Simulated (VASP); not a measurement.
## Ti2Co: single point with LDA

The system is Ti2Co.

```
Ti Co
1.0
     0.00000    3.36500    3.36500
     3.36500    0.00000    3.36500
     3.36500    3.36500    0.00000
Ti Co
4 2
Direct
  0.62500 0.62500 0.62500
  0.12500 0.62500 0.62500
  0.62500 0.62500 0.12500
  0.62500 0.12500 0.62500
  0.00000 0.00000 0.00000
  0.25000 0.25000 0.25000
```

```yaml
Program: VASP 6.6.1
Task: single point
Functional: LDA
Potentials_or_basis: VASP PAW LDA potentials, release 64 (Ti_sv, Co)
Cutoff: 600 eV
k_mesh: 7 × 7 × 7
Occupations: fermi-dirac, width 0.1 eV
Spin: collinear spin, ferromagnetic start
Starting_moments: "[0.0, 0.0, 0.0, 0.0, 2.5, 2.5] μB"
Dipole_correction: no
Further_INCAR_settings: ALGO = Normal; EDIFF = 1e-06; NBANDS = 46
```

```json
{
  "Pressure": "9.6 GPa",
  "Band gap on the k mesh": "zero (filled and empty bands overlap)",
  "Net moment": "0.00 μB per cell",
  "Valence electrons inside the program's atomic spheres": "Ti 10.80; Co 8.14"
}
```

Levels at points of the mesh, in eV from the Fermi level:
Spin up:
```
           k point  band 30  band 31  band 32  band 33  band 34  band 35  band 36  band 37
(0.00, 0.00, 0.00)    -1.01    -1.01     0.05     0.05     0.05     0.05     0.05     3.95
```
Spin down:
```tsv
k point	band 29	band 30	band 31	band 32	band 33	band 34	band 35	band 36	band 37	band 38
(0.00, 0.00, 0.00)	-1.01	-1.01	-1.01	0.05	0.05	0.05	0.05	0.05	3.95	3.95
```

Wall time 7.4 min on 1 thread of Oxide Virtual Turin-like Processor, on a shared host, peak memory 0.26 GiB.

Caveat: the cell stands under pressure; the moments typed at the start vanished in this run.
